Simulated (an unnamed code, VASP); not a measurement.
CoO: VASP beside the unnamed code

```xyz
2
Lattice="0.0000 2.0889 2.1315 2.0889 0.0000 2.1315 2.0889 2.0889 0.0000" Properties=species:S:1:pos:R:3 pbc="T T T"
Co    0.0000    0.0000    0.0000
O     2.0889    2.0889    2.1315
```

Change from the starting cell: equal xx and yy strain of -2 %.

Alike in both runs: task single point; functional PBEsol; k mesh 16 × 16 × 16; occupations fermi-dirac, width 0.05 eV; collinear spin.

```csv
,VASP,unnamed code
version,VASP 6.6.1,unnamed code
potentials or method,"VASP PAW PBE potentials, release 64 (Co, O), cutoff 520 eV","all-electron LAPW, scalar-relativistic"
```

```csv
,VASP,unnamed code,unnamed code less VASP
pressure (GPa),-5.1,-4.4,+0.69
"traceless stress, the component that is largest in VASP (GPa)",-0.26,-0.28,-0.020
net moment per atom (μB),1.41,1.43,+0.019
size of the moment on the site where the two differ most (μB),2.48,2.52,+0.039
```

VASP's potentials were made for PBE, not for PBEsol. Site moments also hang on the region over which each program counts them. The unnamed code ran all-electron here, and VASP with PAW potentials.

Cost of the runs:

|  | VASP | unnamed code |
| --- | --- | --- |
| wall time | not given | 95 s |
| run on | 1 core | 1 thread |
| processor | Intel Xeon 8259CL | Intel Xeon 6975P-C (Granite Rapids) |
| launch command | `mpirun -np 1 vasp_std > vasp.out` | `dft run input.yaml --threads 1 --pin off --max-ram 3072MiB --backend cpu --events-out ev --progress --plain --runs-dir out` |

Each time is that of a single run on a host shared with other jobs, which can slow it. A run may also have computed things that aren't shown. The unnamed code was a development build.
